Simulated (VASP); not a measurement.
# B33As31 (a cell with a defect): single point with PBEsol

The system is B33As31 (a cell with a defect).

```xyz
64
Lattice="9.5358 0.0000 0.0000 0.0000 9.5358 0.0000 0.0000 0.0000 9.5358" Properties=species:S:1:pos:R:3 pbc="T T T"
B     0.0030    0.0027    0.0061
B     9.5221    9.5237    4.7784
B     9.5253    4.7777    9.5286
B     9.5344    4.7732    4.7698
B     4.7748    9.5235    9.5252
B     4.7730    9.5276    4.7772
B     4.7667    4.7747    0.0003
B     4.9172    4.9065    4.9197
B     5.8813    5.9595    5.8915
B     2.3839    2.3918    0.0033
B     2.4001    2.3977    4.7790
B     2.4036    7.1530    9.5287
B     2.3930    7.1471    4.7778
B     7.1513    2.4034    9.5242
B     7.1523    2.3946    4.7722
B     7.1545    7.1547    0.0038
B     7.0431    7.0179    4.9191
B     2.3866    9.5358    2.3906
B     2.3984    9.5274    7.1559
B     2.4029    4.7706    2.4055
B     2.3903    4.7748    7.1539
B     7.1525    9.5266    2.4016
B     7.1593    9.5257    7.1625
B     7.1516    4.7745    2.3938
B     7.0495    4.9047    7.0480
B     0.0005    2.3912    2.3877
B     9.5207    2.4039    7.1548
B     9.5245    7.1529    2.4074
B     0.0029    7.1540    7.1571
B     4.7766    2.3979    2.4025
B     4.7693    2.3952    7.1547
B     4.7742    7.1472    2.3974
B     4.9136    7.0193    7.0423
As    1.1861    1.1847    1.1889
As    1.1850    1.1850    5.9505
As    1.1817    5.9504    1.1849
As    1.1853    5.9547    5.9565
As    5.9468    1.1854    1.1888
As    5.9488    1.1860    5.9525
As    5.9522    5.9542    1.1885
As    3.5702    3.5711    1.1876
As    3.5923    3.6049    5.9449
As    3.5714    8.3330    1.1896
As    3.6052    8.2942    5.9548
As    8.3306    3.5744    1.1860
As    8.2991    3.6109    5.9434
As    8.3325    8.3330    1.1904
As    8.2994    8.3007    5.9478
As    3.5691    1.1883    3.5721
As    3.5692    1.1827    8.3390
As    3.5929    5.9486    3.5978
As    3.6019    5.9482    8.3043
As    8.3356    1.1822    3.5726
As    8.3312    1.1901    8.3346
As    8.3020    5.9467    3.6061
As    8.2976    5.9632    8.3006
As    1.1844    3.5714    3.5732
As    1.1834    3.5747    8.3334
As    1.1864    8.3323    3.5751
As    1.1869    8.3333    8.3361
As    5.9409    3.6050    3.5977
As    5.9407    3.6120    8.3004
As    5.9508    8.2932    3.6105
As    5.9415    8.3008    8.3025
```

```json
{
  "Program": "VASP 6.6.1",
  "Task": "single point",
  "Functional": "PBEsol",
  "Potentials or basis": "VASP PAW PBE potentials, release 64 (B, As)",
  "Cutoff": "420 eV",
  "k mesh": "1 × 1 × 1, shifted",
  "Occupations": "fermi-dirac, width 0.05 eV",
  "Spin": "collinear spin",
  "Dipole correction": "no",
  "Charge": "3",
  "Further INCAR settings": "LREAL = Auto; ALGO = Normal; EDIFF = 1e-06; NBANDS = 169; ISYM = 0; NELECT = 251.0"
}
```

- Largest force: 0.886 eV/Å
- Net moment: 0.00 μB per cell
- Valence electrons inside the program's atomic spheres: B 1.80, 1.79, 1.82, 1.81, 1.77, 1.78, 1.74, 1.71 (each value once); As 2.90, 2.88, 2.89, 2.87 (each value once)

Forces on the atoms (eV/Å):
```
B   -0.203 -0.157 -0.196
B   -0.105 -0.142 -0.191
B   -0.200 -0.176 -0.203
B   -0.127 -0.149 -0.111
B   -0.195 -0.130 -0.097
B   -0.181 -0.146 -0.184
B   -0.117 -0.162 -0.127
B   -0.399 -0.284 -0.380
B    0.575  0.398  0.543
B   -0.157 -0.185 -0.165
B   -0.168 -0.104 -0.227
B   -0.182 -0.219 -0.169
B   -0.163 -0.115 -0.182
B   -0.252 -0.144 -0.131
B   -0.182 -0.152 -0.198
B   -0.190 -0.095 -0.202
B   -0.360 -0.262 -0.179
B   -0.160 -0.136 -0.164
B   -0.117 -0.197 -0.216
B   -0.223 -0.160 -0.215
B   -0.159 -0.172 -0.149
B   -0.221 -0.193 -0.108
B   -0.246 -0.079 -0.232
B   -0.163 -0.176 -0.157
B   -0.371 -0.165 -0.347
B   -0.171 -0.182 -0.162
B   -0.125 -0.154 -0.251
B   -0.160 -0.225 -0.185
B   -0.226 -0.085 -0.165
B   -0.234 -0.100 -0.149
B   -0.208 -0.153 -0.175
B   -0.190 -0.120 -0.164
B   -0.175 -0.262 -0.334
As   0.165  0.178  0.167
As   0.077  0.127  0.257
As   0.190  0.231  0.198
As   0.152  0.099  0.094
As   0.261  0.113  0.065
As   0.211  0.119  0.204
As   0.122  0.116  0.145
As   0.170  0.143  0.170
As   0.265  0.144  0.201
As   0.199  0.153  0.142
As   0.149  0.190  0.239
As   0.170  0.147  0.130
As   0.120  0.161  0.278
As   0.175  0.172  0.159
As   0.212  0.118  0.247
As   0.204  0.076  0.199
As   0.175  0.188  0.117
As   0.279  0.123  0.269
As   0.147  0.271  0.147
As   0.119  0.182  0.165
As   0.187  0.109  0.189
As   0.141  0.275  0.151
As   0.221  0.118  0.208
As   0.188  0.133  0.163
As   0.123  0.152  0.179
As   0.134  0.161  0.194
As   0.168  0.175  0.179
As   0.214  0.136  0.236
As   0.284  0.163  0.127
As   0.251  0.189  0.152
As   0.277  0.119  0.197
```

Levels at points of the mesh, in eV from the Fermi level:
Spin up:
```tsv
k point	band 122	band 123	band 124	band 125	band 126	band 127	band 128	band 129	band 130	band 131
(0.25, 0.25, 0.25)	-0.61	-0.58	-0.18	-0.05	0.04	0.64	0.74	2.54	2.55	2.58
```
Spin down:
```
           k point  band 122  band 123  band 124  band 125  band 126  band 127  band 128  band 129  band 130  band 131
(0.25, 0.25, 0.25)     -0.61     -0.58     -0.18     -0.05      0.04      0.64      0.74      2.54      2.55      2.58
```

Wall time 59 min on 1 thread of Intel Xeon 8259CL, on a shared host, peak memory 1.1 GiB.

Caveat: the cell carries a net charge on a neutralising background, which shifts energy and pressure; the cell is charged against a uniform background, so pressure and absolute levels hang on convention; the PAW data sets were made with another functional, which shifts forces and pressure a little.
